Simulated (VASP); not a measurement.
# CdF2 (Fm-3m) in VASP: G0W0 quasiparticle levels with PBEsol

Aim: the G0W0 quasiparticle levels of CdF2 with PBEsol.

Program: VASP 6.6.1. These are calculated values, not measurements. Logs are shortened: lines on timing, memory, paths and dates and some standing lists are left out, and cuts for length are marked.

### 1 The cell of the first run

The structure is cubic, space group Fm-3m (No. 225). The conventional cell has a = 5.365 Å, b = 5.365 Å, c = 5.365 Å, α = 90.00°, β = 90.00°, γ = 90.00°. Within 3.1 Å of Cd (site symmetry m-3m) lie 8 F at 2.32 Å. F (site symmetry -43m) has 4 Cd at 2.32 Å and 6 F at 2.68 Å within 3.1 Å.

### 2 G0W0 quasiparticle levels, PBEsol

POSCAR

```
CdF2
1.0
    0.0000000000      2.6825809990      2.6825809990
    2.6825809990      0.0000000000      2.6825809990
    2.6825809990      2.6825809990      0.0000000000
Cd F
1 2
Direct
    0.0000000000      0.0000000000      0.0000000000
    0.2500000000      0.2500000000      0.2500000000
    0.7500000000      0.7500000000      0.7500000000
```

INCAR.step1

```
PREC = Accurate
ENCUT = 500
EDIFF = 1E-8
ISMEAR = 0
SIGMA = 0.01
LREAL = False
LASPH = True
NELM = 60
ALGO = Normal
LWAVE = True
LCHARG = False
GGA = PS
```

INCAR.step2

```
PREC = Accurate
ENCUT = 500
EDIFF = 1E-8
ISMEAR = 0
SIGMA = 0.01
LREAL = False
LASPH = True
NELM = 1
ALGO = Exact
LWAVE = True
LCHARG = False
GGA = PS
NBANDS = 114
LOPTICS = True
ISTART = 1
```

INCAR.step3

```
PREC = Accurate
ENCUT = 500
EDIFF = 1E-8
ISMEAR = 0
SIGMA = 0.01
LREAL = False
LASPH = True
ALGO = EVGW0
LWAVE = False
LCHARG = False
GGA = PS
NELMGW = 1
NBANDS = 114
ENCUTGW = 200.0
NOMEGA = 96
PRECFOCK = Fast
ISTART = 1
NBANDSGW = 21
OMEGAMAX = 20
```

KPOINTS

```
regular mesh
0
Gamma
  4 4 4
```

Potentials or basis: VASP PAW PBE potentials, release 64 (Cd_GW, F_GW).

Started as:

```console
$ cat potpaw_PBE.64/Cd_GW/POTCAR potpaw_PBE.64/F_GW/POTCAR > POTCAR
$ cp INCAR.step1 INCAR
$ mpirun -np 1 vasp_std > vasp.out
$ cp INCAR.step2 INCAR
$ mpirun -np 1 vasp_std > vasp.out
$ cp INCAR.step3 INCAR
$ mpirun -np 1 vasp_std > vasp.out
```

OUTCAR:

```text
PREC = Accurate
   ENCUT = 500
   EDIFF = 1E-8
   ISMEAR = 0
   LREAL = False
   LASPH = True
   GGA = PS
   NELMGW = 1
   ENCUTGW = 200.0
   PRECFOCK = Fast
   ISTART = 1

 ion  position               nearest neighbor table
   1  0.000  0.000  0.000-   3 2.32   3 2.32   3 2.32   2 2.32   3 2.32   2 2.32   2 2.32   2 2.32

   2  0.250  0.250  0.250-   1 2.32   1 2.32   1 2.32   1 2.32
   3  0.750  0.750  0.750-   1 2.32   1 2.32   1 2.32   1 2.32

  LATTYP: Found a face centered cubic cell.
 ALAT       =     5.3651619980

  Lattice vectors:

 A1 = (   0.0000000000,   2.6825809990,   2.6825809990)
 A2 = (   2.6825809990,   0.0000000000,   2.6825809990)
 A3 = (   2.6825809990,   2.6825809990,   0.0000000000)

Analysis of symmetry for initial positions (statically):
=====================================================================
 Subroutine PRICEL returns:
 Original cell was already a primitive cell.

 Routine SETGRP: Setting up the symmetry group for a
 face centered cubic supercell.

 Subroutine GETGRP returns: Found 48 space group operations
 (whereof 48 operations were pure point group operations)
 out of a pool of 48 trial point group operations.

The static configuration has the point symmetry O_h .

Analysis of symmetry for dynamics (positions and initial velocities):
=====================================================================
 Subroutine PRICEL returns:
 Original cell was already a primitive cell.

 Routine SETGRP: Setting up the symmetry group for a
 face centered cubic supercell.

 Subroutine GETGRP returns: Found 48 space group operations
 (whereof 48 operations were pure point group operations)
 out of a pool of 48 trial point group operations.

The dynamic configuration has the point symmetry O_h .

 Subroutine INISYM returns: Found 48 space group operations
 (whereof 48 operations are pure point group operations),
 and found     1 'primitive' translations

----------------------------------------------------------------------------------------

                                     Primitive cell

  volume of cell :      38.6090

  direct lattice vectors                    reciprocal lattice vectors
     0.000000000  2.682580999  2.682580999    -0.186387662  0.186387662  0.186387662
     2.682580999  0.000000000  2.682580999     0.186387662 -0.186387662  0.186387662
     2.682580999  2.682580999  0.000000000     0.186387662  0.186387662 -0.186387662

  length of vectors
     3.793742431  3.793742431  3.793742431     0.322832900  0.322832900  0.322832900

  position of ions in fractional coordinates (direct lattice)
     0.000000000  0.000000000  0.000000000
     0.250000000  0.250000000  0.250000000
     0.750000000  0.750000000  0.750000000

  ion indices of the primitive-cell ions
   primitive index   ion index
                 1           1
                 2           2
                 3           3

----------------------------------------------------------------------------------------

 KPOINTS: regular mesh

Automatic generation of k-mesh.
 Grid dimensions read from file:
 generate k-points for:    4    4    4

 Generating k-lattice:

  Cartesian coordinates                     Fractional coordinates (reciprocal lattice)
    -0.046596915  0.046596915  0.046596915     0.250000000  0.000000000  0.000000000
     0.046596915 -0.046596915  0.046596915     0.000000000  0.250000000  0.000000000
     0.046596915  0.046596915 -0.046596915     0.000000000  0.000000000  0.250000000

  Length of vectors
     0.080708225  0.080708225  0.080708225

  Shift w.r.t. Gamma in fractional coordinates (k-lattice)
     0.000000000  0.000000000  0.000000000

 Subroutine IBZKPT returns following result:
 ===========================================

 Found      8 irreducible k-points:

 Following reciprocal coordinates:
            Coordinates               Weight
  0.000000  0.000000  0.000000      1.000000
  0.250000  0.000000  0.000000      8.000000
  0.500000  0.000000  0.000000      4.000000
  0.250000  0.250000  0.000000      6.000000
  0.500000  0.250000  0.000000     24.000000
 -0.250000  0.250000  0.000000     12.000000
  0.500000  0.500000  0.000000      3.000000
 -0.250000  0.500000  0.250000      6.000000
   k-points           NKPTS =      8   k-points in BZ     NKDIM =     64   number of bands    NBANDS=    114
   number of dos      NEDOS =    301   number of ions     NIONS =      3
   total plane-waves  NPLWV =  21952
   dimension x,y,z NGX =    28 NGY =   28 NGZ =   28
   dimension x,y,z NGXF=    56 NGYF=   56 NGZF=   56
   ions per type =               1   2
   NGX,Y,Z   is equivalent  to a cutoff of  12.27, 12.27, 12.27 a.u.
   NGXF,Y,Z  is equivalent  to a cutoff of  24.54, 24.54, 24.54 a.u.
 SYSTEM =  unknown system
   PREC   = accura    normal or accurate (medium, high low for compatibility)
   ISTART =      1    job   : 0-new  1-cont  2-samecut
   ICHARG =      0    charge: 1-file 2-atom 10-const
   ISPIN  =      1    spin polarized calculation?
   LNONCOLLINEAR =      F non collinear calculations
   LSORBIT =      F    spin-orbit coupling
   LASPH  =      T    aspherical Exc in radial PAW
   ENCUT  =  500.0 eV  36.75 Ry    6.06 a.u.   6.92  6.92  6.92*2*pi/ulx,y,z
   NELM   =     60;   NELMIN=  2; NELMDL=  0     # of ELM steps
   EDIFF  = 0.1E-07   stopping-criterion for ELM
   LREAL  =      F    real-space projection
   EDIFFG = 0.1E-06   stopping-criterion for IOM
   NSW    =      0    number of steps for IOM
   IBRION =     -1    ionic relax: 0-MD 1-quasi-New 2-CG
   NFREE  =      0    steps in history (QN), initial steepest desc. (CG)
   ISIF   =      0    stress and relaxation
   ISYM   =      3    0-nonsym 1-usesym 2-fastsym
   POTIM  = 0.5000    time-step for ionic-motion
   TEBEG  =    0.0;   TEEND  =   0.0 temperature during run
   PSTRESS=    0.0 pullay stress
   NELECT =      26.0000    total number of electrons
   NUPDOWN=      -1.0000    fix difference up-down
   EMIN   =  10.00;   EMAX   =-10.00  energy-range for DOS
   EFERMI =   0.00;   METHOD = LEGACY
   ISMEAR =     0;   SIGMA  =   0.01  broadening in eV -4-tet -1-fermi 0-gaus
   EFERMI_NEDOS =   21; number of points for ismear=-14 and -15
   IALGO  =     38    algorithm
   IMIX   =      4    mixing-type and parameters
     AMIX     =   0.40;   BMIX     =  1.00
     AMIX_MAG =   1.60;   BMIX_MAG =  1.00
  volume/ion in A,a.u.               =      12.87        86.85
  Fermi-wavevector in a.u.,A,eV,Ry     =   1.434949  2.711660 28.015462  2.059078
  Thomas-Fermi vector in A             =   2.554301
   LORBIT       =      0    0 simple, 1 ext, 2 COOP (PROOUT), +10 PAW based schemes
   GGA     = PS    functional components
   LHFCALC =     T    Hartree Fock is set to
   PRECFOCK=fast      Normal, Fast or Accurate (Low or Medium for compatibility)
   ENCUT4O =  -1.0   cutoff for four orbital integrals eV
   NKREDX  =     1    reduce k-point grid by
   NKREDY  =     1    reduce k-point grid by
   NKREDZ  =     1    reduce k-point grid by
   AEXX    =    1.0000 exact exchange contribution
   HFSCREEN=    0.0000 screening length (either q_TF or 0.3 A-1)
   HFSCREENC=   0.0000 screening length for correlation (either q_TF or 0.3 A-1)
   ENCUTFOCK=  -1.0 apply spherical cutoff to Coloumb kernel
   IVDW    =     0    specifies the selected vdW correction
   LEPSILON=     F    determine dielectric tensor
   LRPA    =     F    only Hartree local field effects (RPA)
   LRPAFORCE           =     F    calculate RPA forces
   ENCUTGW             = 200.0    cutoff for response function in eV
   ENCUTGWSOFT         = 160.0    soft cutoff for Coulomb kernel in GW response function in eV
   ENCUTLF             =  -1.0    cutoff for local field effects
   NELMGW              =     1    number of iterations in solving QP/BSE equation
   NELMHF              =     1    number of iterations in the inner HF iteration
   NKREDLFX            =     1    NKREDLFY  =   1   NKREDLFZ  =   1
 non-spin polarized calculation
 Gauss-broadening in eV      SIGMA  =   0.01
  energy-cutoff  :      500.00
  volume of cell :       38.61
 maximum number of plane-waves:       992
  NGX = 16; NGY = 16; NGZ = 16
   NGX = 13   NGY = 13   NGZ = 13
 maximum number of plane-waves:       259

 QP shifts <psi_nk| G(iteration)W_0 |psi_nk>: iteration 1
 for sc-GW calculations column KS-energies equals QP-energies in previous step
 and V_xc(KS)=  KS-energies - (<T + V_ion + V_H > + <T+V_H+V_ion>^1  + <V_x>^1)

 k-point   1 :       0.0000    0.0000    0.0000
  band No.  KS-energies  QP-energies   sigma(KS)   V_xc(KS)     V^pw_x(r,r')   Z            occupation Imag(sigma)

      1     -19.9885     -22.8004     -25.9313     -21.8836     -36.1317       0.6947       2.0000       0.9736
      2     -18.8232     -21.7362     -27.4905     -23.2570     -37.4932       0.6881       2.0000       0.8366
      3      -4.8605      -7.4247     -19.7688     -16.3043     -24.7685       0.7401       2.0000       0.0922
      4      -4.8605      -7.4247     -19.7688     -16.3043     -24.7685       0.7401       2.0000       0.0922
      5      -4.8605      -7.4247     -19.7688     -16.3043     -24.7685       0.7401       2.0000       0.0922
      6      -3.5441      -6.7145     -19.4158     -15.4646     -23.2592       0.8024       2.0000      -0.0022
[... 13 lines left out ...]
     20      20.5851      21.9679      -8.3159      -9.9426      -3.8421       0.8500       0.0000      -0.2057
     21      24.2245      26.2217     -11.3537     -13.8295      -6.2410       0.8067       0.0000      -0.4680

 k-point   2 :       0.2500    0.0000    0.0000
  band No.  KS-energies  QP-energies   sigma(KS)   V_xc(KS)     V^pw_x(r,r')   Z            occupation Imag(sigma)

      1     -19.7952     -22.6508     -26.2002     -22.1150     -36.3628       0.6990       2.0000       0.9227
      2     -18.9966     -21.8389     -27.2377     -23.0463     -37.2839       0.6781       2.0000       0.8306
      3      -4.6536      -7.2756     -19.8006     -16.2857     -24.6894       0.7460       2.0000       0.0807
      4      -4.6536      -7.2756     -19.8006     -16.2857     -24.6894       0.7460       2.0000       0.0807
      5      -4.2166      -6.8849     -19.9544     -16.4054     -24.6991       0.7519       2.0000       0.0610
      6      -3.5828      -6.7106     -19.4368     -15.5214     -23.3421       0.7989       2.0000       0.0022
[... 13 lines left out ...]
     20      20.2432      21.4301      -8.2545      -9.7121      -3.3814       0.8143       0.0000      -0.3491
     21      22.9106      24.4848      -8.7405     -10.5968      -3.8313       0.8480       0.0000      -0.4914

 k-point   3 :       0.5000    0.0000    0.0000
  band No.  KS-energies  QP-energies   sigma(KS)   V_xc(KS)     V^pw_x(r,r')   Z            occupation Imag(sigma)

      1     -19.4212     -22.2077     -26.6198     -22.5400     -36.7799       0.6830       2.0000       0.8716
      2     -19.3439     -22.1848     -26.8582     -22.6617     -36.9107       0.6770       2.0000       0.8363
      3      -4.4952      -7.1969     -19.7320     -16.1483     -24.4610       0.7539       2.0000       0.0676
      4      -4.4952      -7.1969     -19.7320     -16.1483     -24.4610       0.7539       2.0000       0.0676
      5      -3.4697      -6.6531     -19.5229     -15.5597     -23.4100       0.8032       2.0000      -0.0006
      6      -3.4697      -6.6531     -19.5229     -15.5597     -23.4100       0.8032       2.0000      -0.0006
[... 13 lines left out ...]
     20      19.2989      20.5224      -7.9523      -9.4133      -3.3306       0.8375       0.0000      -0.2670
     21      21.9340      23.4924      -8.7841     -10.6198      -3.9668       0.8490       0.0000      -0.4488
[... 79 lines left out ...]
      1     -19.4952     -22.3006     -26.6923     -22.5153     -36.7735       0.6716       2.0000       0.8290
      2     -19.2157     -21.9921     -26.9050     -22.7987     -37.0406       0.6762       2.0000       0.8288
      3      -4.6821      -6.9909     -18.8295     -15.7067     -23.6358       0.7393       2.0000       0.1107
      4      -3.8282      -6.7782     -19.9721     -16.1608     -24.3827       0.7740       2.0000       0.0297
      5      -3.8282      -6.7782     -19.9721     -16.1608     -24.3827       0.7740       2.0000       0.0297
      6      -3.4196      -6.6130     -19.5407     -15.5769     -23.3977       0.8056       2.0000      -0.0038
[... 13 lines left out ...]
     20      21.5017      23.0388      -7.9252      -9.7429      -3.5327       0.8456       0.0000      -0.1407
     21      23.6511      25.1724      -7.7190      -9.4998      -3.0606       0.8542       0.0000      -0.3288

 k-point   8 :      -0.2500    0.5000    0.2500
  band No.  KS-energies  QP-energies   sigma(KS)   V_xc(KS)     V^pw_x(r,r')   Z            occupation Imag(sigma)

      1     -19.3588     -22.1501     -26.7927     -22.6510     -36.9007       0.6739       2.0000       0.8345
      2     -19.3588     -22.1501     -26.7927     -22.6510     -36.9007       0.6739       2.0000       0.8345
      3      -4.2662      -6.8522     -19.1353     -15.7144     -23.6697       0.7559       2.0000       0.0622
      4      -3.9003      -6.3466     -19.4529     -16.1918     -24.0307       0.7501       2.0000       0.0554
      5      -3.8223      -6.7800     -19.9676     -16.1506     -24.3698       0.7749       2.0000       0.0292
      6      -3.6733      -6.5816     -20.0060     -16.2508     -24.4136       0.7745       2.0000       0.0295
[... 13 lines left out ...]
     20      21.7140      23.3286      -8.9927     -10.9244      -4.4522       0.8359       0.0000      -0.2483
     21      21.7140      23.3286      -8.9927     -10.9244      -4.4522       0.8359       0.0000      -0.2483
```

Run time: 2.2 min. Hardware: 1 thread of Intel Xeon 6975P-C (Granite Rapids), shared host; peak memory 0.49 GiB.

What came out:

```
Quasiparticle gap                                   : 5.49 eV
Least direct quasiparticle gap                      : 6.35 eV
Band gap of the starting levels on the mesh         : 2.97 eV
Least direct gap of the starting levels on the mesh : 3.43 eV
```

Caveat: the k points lie up to 0.51 Å⁻¹ apart; bands, screening cutoff and mesh are small and nothing is extrapolated, so the quasiparticle values aren't converged.
